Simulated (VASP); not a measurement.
# CsCl (Pm-3m) in VASP: single point with r2SCAN

Aim: the single point of CsCl with r2SCAN.

Program: VASP 6.6.1. These are calculated values, not measurements. Logs are shortened: lines on timing, memory, paths and dates and some standing lists are left out, and cuts for length are marked.

### 1 The cell of the first run

Symmetry: Pm-3m, No. 221, cubic system. Conventional cell: a = 4.123 Å, b = 4.123 Å, c = 4.123 Å, α = 90.00°, β = 90.00°, γ = 90.00°. Within 4.7 Å of Cs (site symmetry m-3m) lie 8 Cl at 3.57 Å and 6 Cs at 4.12 Å. Cl (site symmetry m-3m) has 8 Cs at 3.57 Å and 6 Cl at 4.12 Å within 4.7 Å.

### 2 Single point, r2SCAN

The input, POSCAR:

```
CsCl
1.0
    4.1230000000      0.0000000000      0.0000000000
    0.0000000000      4.1230000000      0.0000000000
    0.0000000000      0.0000000000      4.1230000000
Cs Cl
1 1
Direct
    0.0000000000      0.0000000000      0.0000000000
    0.5000000000      0.5000000000      0.5000000000
```

The input, INCAR.step1:

```
ALGO = Normal
EDIFF = 1E-5
ENCUT = 550
GGA = PE
GGA_COMPAT = F
ISMEAR = 0
LASPH = T
LCHARG = F
LREAL = F
LWAVE = T
NBANDS = 15
NELM = 120
PREC = Accurate
SIGMA = 0.1
```

The input, INCAR.step2:

```
ALGO = Normal
EDIFF = 1E-6
ENCUT = 550
GGA_COMPAT = F
ISIF = 2
ISMEAR = 0
ISTART = 1
LASPH = T
LCHARG = T
LELF = T
LMIXTAU = T
LREAL = F
LVHAR = T
LWAVE = F
METAGGA = R2SCAN
NBANDS = 15
NELM = 120
PREC = Accurate
SIGMA = 0.1
```

The input, KPOINTS:

```
k-points
0
Gamma
  4 4 4
```

Potentials or basis: VASP PAW PBE potentials, release 64 (Cs_sv, Cl).

Started as:

```sh
cat potpaw_PBE.64/Cs_sv/POTCAR potpaw_PBE.64/Cl/POTCAR > POTCAR
cp INCAR.step1 INCAR
mpirun -np 1 vasp_std > vasp.out
cp INCAR.step2 INCAR
mpirun -np 1 vasp_std > vasp.out
```

OUTCAR:

```text
EDIFF = 1E-6
   ENCUT = 550
   ISIF = 2
   ISMEAR = 0
   ISTART = 1
   LASPH = T
   LREAL = F
   METAGGA = R2SCAN
   NELM = 120
   PREC = Accurate

 ion  position               nearest neighbor table
   1  0.000  0.000  0.000-
   2  0.500  0.500  0.500-

  LATTYP: Found a simple cubic cell.
 ALAT       =     4.1230000000

  Lattice vectors:

 A1 = (   4.1230000000,   0.0000000000,   0.0000000000)
 A2 = (   0.0000000000,   4.1230000000,   0.0000000000)
 A3 = (   0.0000000000,   0.0000000000,   4.1230000000)

Analysis of symmetry for initial positions (statically):
=====================================================================
 Subroutine PRICEL returns:
 Original cell was already a primitive cell.

 Routine SETGRP: Setting up the symmetry group for a
 simple cubic supercell.

 Subroutine GETGRP returns: Found 48 space group operations
 (whereof 48 operations were pure point group operations)
 out of a pool of 48 trial point group operations.

The static configuration has the point symmetry O_h .

Analysis of symmetry for dynamics (positions and initial velocities):
=====================================================================
 Subroutine PRICEL returns:
 Original cell was already a primitive cell.

 Routine SETGRP: Setting up the symmetry group for a
 simple cubic supercell.

 Subroutine GETGRP returns: Found 48 space group operations
 (whereof 48 operations were pure point group operations)
 out of a pool of 48 trial point group operations.

The dynamic configuration has the point symmetry O_h .

 Subroutine INISYM returns: Found 48 space group operations
 (whereof 48 operations are pure point group operations),
 and found     1 'primitive' translations

----------------------------------------------------------------------------------------

                                     Primitive cell

  volume of cell :      70.0874

  direct lattice vectors                    reciprocal lattice vectors
     4.123000000  0.000000000  0.000000000     0.242541838  0.000000000  0.000000000
     0.000000000  4.123000000  0.000000000     0.000000000  0.242541838  0.000000000
     0.000000000  0.000000000  4.123000000     0.000000000  0.000000000  0.242541838

  length of vectors
     4.123000000  4.123000000  4.123000000     0.242541838  0.242541838  0.242541838

  position of ions in fractional coordinates (direct lattice)
     0.000000000  0.000000000  0.000000000
     0.500000000  0.500000000  0.500000000

  ion indices of the primitive-cell ions
   primitive index   ion index
                 1           1
                 2           2

----------------------------------------------------------------------------------------

 KPOINTS: k-points

Automatic generation of k-mesh.
 Grid dimensions read from file:
 generate k-points for:    4    4    4

 Generating k-lattice:

  Cartesian coordinates                     Fractional coordinates (reciprocal lattice)
     0.060635460  0.000000000  0.000000000     0.250000000  0.000000000  0.000000000
     0.000000000  0.060635460  0.000000000     0.000000000  0.250000000  0.000000000
     0.000000000  0.000000000  0.060635460     0.000000000  0.000000000  0.250000000

  Length of vectors
     0.060635460  0.060635460  0.060635460

  Shift w.r.t. Gamma in fractional coordinates (k-lattice)
     0.000000000  0.000000000  0.000000000

 Subroutine IBZKPT returns following result:
 ===========================================

 Found     10 irreducible k-points:

 Following reciprocal coordinates:
            Coordinates               Weight
  0.000000  0.000000  0.000000      1.000000
  0.250000  0.000000  0.000000      6.000000
  0.500000  0.000000  0.000000      3.000000
  0.250000  0.250000  0.000000     12.000000
  0.500000  0.250000  0.000000     12.000000
  0.500000  0.500000  0.000000      3.000000
  0.250000  0.250000  0.250000      8.000000
  0.500000  0.250000  0.250000     12.000000
  0.500000  0.500000  0.250000      6.000000
  0.500000  0.500000  0.500000      1.000000
   k-points           NKPTS =     10   k-points in BZ     NKDIM =     10   number of bands    NBANDS=     15
   number of dos      NEDOS =    301   number of ions     NIONS =      2
   total plane-waves  NPLWV =  32768
   dimension x,y,z NGX =    32 NGY =   32 NGZ =   32
   dimension x,y,z NGXF=    64 NGYF=   64 NGZF=   64
   ions per type =               1   1
   NGX,Y,Z   is equivalent  to a cutoff of  12.90, 12.90, 12.90 a.u.
   NGXF,Y,Z  is equivalent  to a cutoff of  25.81, 25.81, 25.81 a.u.
 SYSTEM =  unknown system
   PREC   = accura    normal or accurate (medium, high low for compatibility)
   ISTART =      1    job   : 0-new  1-cont  2-samecut
   ICHARG =      0    charge: 1-file 2-atom 10-const
   ISPIN  =      1    spin polarized calculation?
   LNONCOLLINEAR =      F non collinear calculations
   LSORBIT =      F    spin-orbit coupling
   LASPH  =      T    aspherical Exc in radial PAW
   ENCUT  =  550.0 eV  40.42 Ry    6.36 a.u.   7.88  7.88  7.88*2*pi/ulx,y,z
   NELM   =    120;   NELMIN=  2; NELMDL=  0     # of ELM steps
   EDIFF  = 0.1E-05   stopping-criterion for ELM
   LREAL  =      F    real-space projection
   EDIFFG = 0.1E-04   stopping-criterion for IOM
   NSW    =      0    number of steps for IOM
   IBRION =     -1    ionic relax: 0-MD 1-quasi-New 2-CG
   NFREE  =      0    steps in history (QN), initial steepest desc. (CG)
   ISIF   =      2    stress and relaxation
   ISYM   =      2    0-nonsym 1-usesym 2-fastsym
   POTIM  = 0.5000    time-step for ionic-motion
   TEBEG  =    0.0;   TEEND  =   0.0 temperature during run
   PSTRESS=    0.0 pullay stress
   NELECT =      16.0000    total number of electrons
   NUPDOWN=      -1.0000    fix difference up-down
   EMIN   =  10.00;   EMAX   =-10.00  energy-range for DOS
   EFERMI =   0.00;   METHOD = LEGACY
   ISMEAR =     0;   SIGMA  =   0.10  broadening in eV -4-tet -1-fermi 0-gaus
   EFERMI_NEDOS =   21; number of points for ismear=-14 and -15
   IALGO  =     38    algorithm
   IMIX   =      4    mixing-type and parameters
     AMIX     =   0.40;   BMIX     =  1.00
     AMIX_MAG =   1.60;   BMIX_MAG =  1.00
  volume/ion in A,a.u.               =      35.04       236.49
  Fermi-wavevector in a.u.,A,eV,Ry     =   1.000541  1.890748 13.620547  1.001082
  Thomas-Fermi vector in A             =   2.132904
   LORBIT       =      0    0 simple, 1 ext, 2 COOP (PROOUT), +10 PAW based schemes
   METAGGA = R2SCAN    functional components
   LHFCALC =     F    Hartree Fock is set to
   AEXX    =    0.0000 exact exchange contribution
   IVDW    =     0    specifies the selected vdW correction
   LEPSILON=     F    determine dielectric tensor
   LRPA    =     F    only Hartree local field effects (RPA)
 non-spin polarized calculation
 Gauss-broadening in eV      SIGMA  =   0.10
  energy-cutoff  :      550.00
  volume of cell :       70.09
 maximum number of plane-waves:      2103
 NGX is ok and might be reduce to    32

 number of electron      16.0000004 magnetization

 Free energy of the ion-electron system (eV)
  ---------------------------------------------------
  ext. energy  EPLUGINS =         0.00000000
  ---------------------------------------------------
  free energy    TOTEN  =       -35.52378675 eV

  energy without entropy =      -35.52378675  energy(sigma->0) =      -35.52378675

 E-fermi :  -0.2044     XC(G=0):  -8.6725

 val. band max:       -0.6874176847   @ k =   0.0000   0.0000   0.0000
 cond. band min:       5.2103270476   @ k =   0.0000   0.0000   0.0000
 fundamental gap:      5.8977447322
 Fermi energy:        -0.2044142553

 k-point     1 :       0.0000    0.0000    0.0000
  band No.  band energies     occupation
      1     -20.5756      2.00000
      2     -13.4159      2.00000
      3      -6.6842      2.00000
      4      -6.6842      2.00000
      5      -6.6842      2.00000
      6      -0.6874      2.00000
      7      -0.6874      2.00000
      8      -0.6874      2.00000
      9       5.2103      0.00000
     10       5.2103      0.00000
     11       5.3711      0.00000
     12      10.0581      0.00000
     13      10.0581      0.00000
     14      10.0581      0.00000
     15      13.1993      0.00000

 k-point     2 :       0.2500    0.0000    0.0000
  band No.  band energies     occupation
      1     -20.5323      2.00000
      2     -13.4381      2.00000
      3      -6.9683      2.00000
      4      -6.6134      2.00000
      5      -6.6134      2.00000
      6      -1.3201      2.00000
      7      -0.8030      2.00000
      8      -0.8030      2.00000
      9       5.6228      0.00000
     10       6.4035      0.00000
     11       6.8462      0.00000
     12       9.6850      0.00000
     13       9.6850      0.00000
     14      10.4019      0.00000
     15      10.8179      0.00000

 k-point     3 :       0.5000    0.0000    0.0000
  band No.  band energies     occupation
      1     -20.4879      2.00000
      2     -13.4644      2.00000
      3      -7.2140      2.00000
      4      -6.5395      2.00000
      5      -6.5395      2.00000
      6      -1.8385      2.00000
      7      -0.9248      2.00000
      8      -0.9248      2.00000
      9       6.2594      0.00000
     10       7.6207      0.00000
     11       8.9712      0.00000
     12       9.2008      0.00000
     13       9.5235      0.00000
     14       9.5235      0.00000
     15      10.8836      0.00000
[... 91 lines left out ...]
 k-point     9 :       0.5000    0.5000    0.2500
  band No.  band energies     occupation
      1     -20.3800      2.00000
      2     -13.2914      2.00000
      3      -7.3494      2.00000
      4      -7.3494      2.00000
      5      -6.8576      2.00000
      6      -1.4552      2.00000
      7      -1.4552      2.00000
      8      -1.3185      2.00000
      9       7.1871      0.00000
     10       7.6066      0.00000
     11       8.1373      0.00000
     12       8.1373      0.00000
     13      11.4612      0.00000
     14      11.4612      0.00000
     15      12.3079      0.00000

 k-point    10 :       0.5000    0.5000    0.5000
  band No.  band energies     occupation
      1     -20.3451      2.00000
      2     -13.2497      2.00000
      3      -7.2225      2.00000
      4      -7.2225      2.00000
      5      -7.2225      2.00000
      6      -1.7880      2.00000
      7      -1.7880      2.00000
      8      -1.7880      2.00000
      9       8.4941      0.00000
     10       8.4941      0.00000
     11       8.4941      0.00000
     12      10.6306      0.00000
     13      10.6306      0.00000
     14      10.6306      0.00000
     15      12.4215      0.00000

------------------------ aborting loop because EDIFF is reached ----------------------------------------

  FORCE on cell =-STRESS in cart. coord.  units (eV):
  Direction    XX          YY          ZZ          XY          YZ          ZX
  --------------------------------------------------------------------------------------
  -------------------------------------------------------------------------------------
  Total        0.1240170      0.1240170      0.1240170      0.0000000      0.0000000     -0.0000000
  in kB        2.8349922      2.8349922      2.8349922      0.0000000      0.0000000     -0.0000000
  external PRESSURE =       2.8349922 kB  Pullay stress =       0.0000000 kB

 VOLUME and BASIS-vectors are now :
 -----------------------------------------------------------------------------
  energy-cutoff  :      550.00
  volume of cell :       70.09
      direct lattice vectors                 reciprocal lattice vectors
     4.123000000  0.000000000  0.000000000     0.242541838  0.000000000  0.000000000
     0.000000000  4.123000000  0.000000000     0.000000000  0.242541838  0.000000000
     0.000000000  0.000000000  4.123000000     0.000000000  0.000000000  0.242541838

 POSITION                                       TOTAL-FORCE (eV/Angst)
 -----------------------------------------------------------------------------------
      0.00000      0.00000      0.00000         0.000000      0.000000      0.000000
      2.06150      2.06150      2.06150         0.000000      0.000000      0.000000
 -----------------------------------------------------------------------------------
    total drift:                                0.000000      0.000000     -0.000000

  FREE ENERGIE OF THE ION-ELECTRON SYSTEM (eV)
  ---------------------------------------------------
  free  energy   TOTEN  =       -35.5237867477 eV

  energy  without entropy=      -35.5237867477  energy(sigma->0) =      -35.52378675
```

Run time: 32 s. Hardware: 1 thread of AMD EPYC 7R13 (Zen 3), shared host; peak memory 0.16 GiB.

Results:

```
Free energy            : -35.5238 eV
Pressure               : 0.3 GPa
Band gap on the k mesh : 5.90 eV
```

Levels at points of the mesh, in eV from the valence-band top:
```csv
k point,band 6,band 7,band 8,band 9,band 10,band 11
"(0.00, 0.00, 0.00)",0.00,0.00,0.00,5.90,5.90,6.06
"(0.50, 0.00, 0.00)",-1.15,-0.24,-0.24,6.95,8.31,9.66
"(0.50, 0.50, 0.00)",-0.43,-0.43,-0.06,6.56,6.65,8.64
"(0.50, 0.50, 0.50)",-1.10,-1.10,-1.10,9.18,9.18,9.18
```

Caveat: the PAW data sets were made with another functional, which shifts forces and pressure a little; spin-orbit coupling is left out, which moves the levels of the heavy elements. A k mesh can miss the band edges.
